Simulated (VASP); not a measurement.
Input of a VASP 6.6.1 run:

File POSCAR:

```
CO
1.0
   15.0000000000      0.0000000000      0.0000000000
    0.0000000000     15.5000000000      0.0000000000
    0.0000000000      0.0000000000     16.0000000000
C O
1 1
Direct
    0.5018141838      0.4990385257      0.4648618104
    0.4981858162      0.5009614743      0.5351381896
```

Contents of INCAR.step1:

```
SYSTEM = CO
PREC = Accurate
ENCUT = 520
ISMEAR = 0
SIGMA = 0.005
LREAL = .FALSE.
LASPH = .TRUE.
NELM = 80
NBANDS = 12
ISYM = 0
GGA = PE
ALGO = Normal
EDIFF = 1E-4
LWAVE = .TRUE.
LCHARG = .FALSE.
```

File INCAR.step2:

```
SYSTEM = CO
PREC = Accurate
ENCUT = 520
EDIFF = 1E-7
ISMEAR = 0
SIGMA = 0.005
LREAL = .FALSE.
LASPH = .TRUE.
NELM = 80
ALGO = Normal
ISIF = 2
LWAVE = .FALSE.
LCHARG = .TRUE.
METAGGA = R2SCAN
LMIXTAU = .TRUE.
LELF = .TRUE.
LVHAR = .TRUE.
NBANDS = 12
ISYM = 0
ISTART = 1
```

KPOINTS

```
regular mesh
0
G
  1 1 1
  0 0 0
```

Potentials or basis: VASP PAW PBE potentials, release 64 (C, O).

Run with:

```sh
$ cat potpaw_PBE.64/C/POTCAR potpaw_PBE.64/O/POTCAR > POTCAR
$ cp INCAR.step1 INCAR
$ mpirun -np 1 vasp_gam > vasp.out
$ cp INCAR.step2 INCAR
$ mpirun -np 1 vasp_gam > vasp.out
```

(1) What does it give for the gap between the frontier levels?

(2) Predict the largest force.

Answers

(1) 7.83 eV.

(2) 1.068 eV/Å.

Caveat: the PAW data sets were made with another functional, which shifts forces and pressure a little.

Cost: the r2SCAN single point behind this (2 atoms in its input) took 22 min on one MPI rank of Intel Xeon Platinum 8559C (Emerald Rapids). The host was shared with other jobs.
